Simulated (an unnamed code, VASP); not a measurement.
Two plane-wave programs on CuF

Contents of POSCAR:

```
CuF
1.0
    2.7897758246      0.0000000000      0.0000000000
   -1.3948879123      2.4160167350      0.0000000000
    0.0000000000      0.0000000000      6.7211225818
Cu F
2 2
Direct
    0.3333333333      0.6666666667      0.0459865600
    0.6666666667      0.3333333333      0.5459865600
    0.3333333333      0.6666666667      0.3290134400
    0.6666666667      0.3333333333      0.8290134400
```

File INCAR.step1:

```
SYSTEM = CuF
ALGO     = Normal         ! electronic algorithm
EDIFF    = 1E-4           ! SCF threshold, eV
ENCUT    = 520            ! plane-wave cutoff, eV
GGA      = PE             ! functional
ISMEAR   = -1             ! smearing method
LASPH    = .TRUE.         ! aspherical terms in the spheres
LCHARG   = .FALSE.        ! write CHGCAR
LREAL    = .FALSE.        ! projectors in reciprocal space
LWAVE    = .TRUE.         ! write WAVECAR
NBANDS   = 26             ! bands
NELM     = 80             ! most SCF steps
PREC     = Accurate       ! precision mode
SIGMA    = 0.02           ! smearing width, eV
```

Contents of INCAR.step2:

```
SYSTEM = CuF
ALGO     = Normal         ! electronic algorithm
EDIFF    = 1E-6           ! SCF threshold, eV
ENCUT    = 520            ! plane-wave cutoff, eV
ISIF     = 2              ! what is computed and relaxed
ISMEAR   = -1             ! smearing method
ISTART   = 1            
LASPH    = .TRUE.         ! aspherical terms in the spheres
LCHARG   = .FALSE.        ! write CHGCAR
LMIXTAU  = .TRUE.       
LREAL    = .FALSE.        ! projectors in reciprocal space
LWAVE    = .FALSE.        ! write WAVECAR
METAGGA  = R2SCAN         ! meta-GGA
NBANDS   = 26             ! bands
NELM     = 80             ! most SCF steps
PREC     = Accurate       ! precision mode
SIGMA    = 0.02           ! smearing width, eV
```

KPOINTS

```
k-points
0
G
  12 12 4
  0 0 0
```

Input for the unnamed code:

```yaml
crystal:
  lattice:
    - [2.7897758246, 0.0, 0.0]
    - [-1.3948879123, 2.416016735, 0.0]
    - [0.0, 0.0, 6.7211225818]
  atoms:
    - { symbol: Cu, position: [0.3333333333, 0.6666666667, 0.04598656] }
    - { symbol: Cu, position: [0.6666666667, 0.3333333333, 0.54598656] }
    - { symbol: F, position: [0.3333333333, 0.6666666667, 0.32901344] }
    - { symbol: F, position: [0.6666666667, 0.3333333333, 0.82901344] }
kpoints:
  mp_grid: { grid: [12, 12, 4] }
  band_path:
    path:
      - [0.0, 0.0, 0.0]
      - [0.5, 0.0, 0.0]
      - [0.3333333333, 0.3333333333, 0.0]
      - [0.0, 0.0, 0.5]
      - [0.5, 0.0, 0.5]
      - [0.3333333333, 0.3333333333, 0.5]
      - [0.0, 0.416667, 0.0]
    npoints: 1
hamiltonian:
  xc: r2scan
scf:
  occupations: { method: fermi_dirac, width: 0.02 }
  n_extra_bands: 5
output:
  forces: true
  stress: true
  eigenvalues: true
  write_density: true
  write_potential: true
  elf: true
  volumetric_format: npy
```

Alike in both runs: task single point; functional r2SCAN; k mesh 12 × 12 × 4; occupations fermi-dirac, width 0.02 eV; no spin polarisation.

```csv
,VASP,unnamed code
version,VASP 6.6.1,unnamed code
potentials or method,"VASP PAW PBE potentials, release 64 (Cu, F)","plane waves, PAW"
plane-wave cutoff (eV),520,500
valence electrons in the cell,36,52
```

The unnamed code gave:

```
pressure (GPa)                                                : 0.0
traceless stress, the component that is largest in VASP (GPa) : 0.00
rms of the force components (eV/Å)                            : 0.001
```

What did VASP give for the same quantities?

Pressure (GPa): 0.4; traceless stress, the component that is largest in VASP (GPa): 0.82; rms of the force components (eV/Å): 0.026.

VASP's potentials were made for PBE, not for r2SCAN. Atom by atom the forces differ by 0.025 eV/Å (rms over components). VASP's potentials hold 36 valence electrons a cell and the unnamed code's 52, so a difference there can come from the potentials and not from the codes.

Time and hardware:

|  | unnamed code | VASP |
| --- | --- | --- |
| wall time | 12 s | not given |
| run on | 2 threads | 1 core |
| processor | Arm Neoverse V1 | Intel Xeon 8259CL |
| launch command | `dft run input.yaml --threads 2 --pin off --max-ram 2211MiB --backend cpu --events-out ev --progress --plain --runs-dir out` | `mpirun -np 1 vasp_std > vasp.out` |

Each time is that of a single run on a shared host, so it is rough. A time includes anything else that the run computed. The unnamed code was a development build.
